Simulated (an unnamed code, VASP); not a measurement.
**Two plane-wave programs on KNaHCl**

```xyz
4
Lattice="3.9035 0.0000 0.0000 -1.9517 3.3805 0.0000 0.0000 0.0000 7.1425" Properties=species:S:1:pos:R:3 pbc="T T T"
K     0.0000    2.2537    2.9698
Na    0.0000    2.2537   -0.3683
H     1.9517    1.1268    8.3713
Cl    1.9517    1.1268    5.0978
```

Change from the starting cell: species swapped into the AlSiCN type (P3m1, No. 156).

Alike in both runs: functional PBE; k mesh 4 × 4 × 3; occupations gaussian, width 0.15 eV; no spin polarisation.

The unnamed code relaxed the structure, and its values are those at the end. VASP's run is a single point on that final structure, the one shown.

|  | VASP | unnamed code |
| --- | --- | --- |
| version | VASP 6.6.1 | unnamed code |
| potentials or method | VASP PAW PBE potentials, release 64 (K_sv, Na_pv, H, Cl), cutoff 500 eV | scalar-relativistic, plane waves, PAW |
| valence electrons in the cell | 24 | 26 |

VASP gave:

```
gap on the k mesh at the Fermi level (eV) : 3.58
least direct gap on the mesh (eV)         : 3.89
pressure (GPa)                            : 0.2
rms of the force components (eV/Å)        : 0.035
```

Q: What did the unnamed code give for the same quantities?

A: gap on the k mesh at the Fermi level (eV): 3.58; least direct gap on the mesh (eV): 3.89; pressure (GPa): 0.3; rms of the force components (eV/Å): 0.036.

VASP's potentials hold 24 valence electrons a cell and the unnamed code's 26, so a difference there can come from the potentials and not from the codes.

The k mesh is coarse, so the values compare programs but aren't converged.

Cost of the runs:

- unnamed code: 17 s of wall time on 1 thread of an Arm Neoverse V1, started by `dft run input.yaml --threads 1 --pin off --max-ram 2560MiB --backend cpu --events-out ev --progress --plain --runs-dir out`.

Each time is that of a single run on a host shared with other jobs, which can slow it. The unnamed code's time covers its whole relaxation, of 9 steps. The unnamed code was a development build.
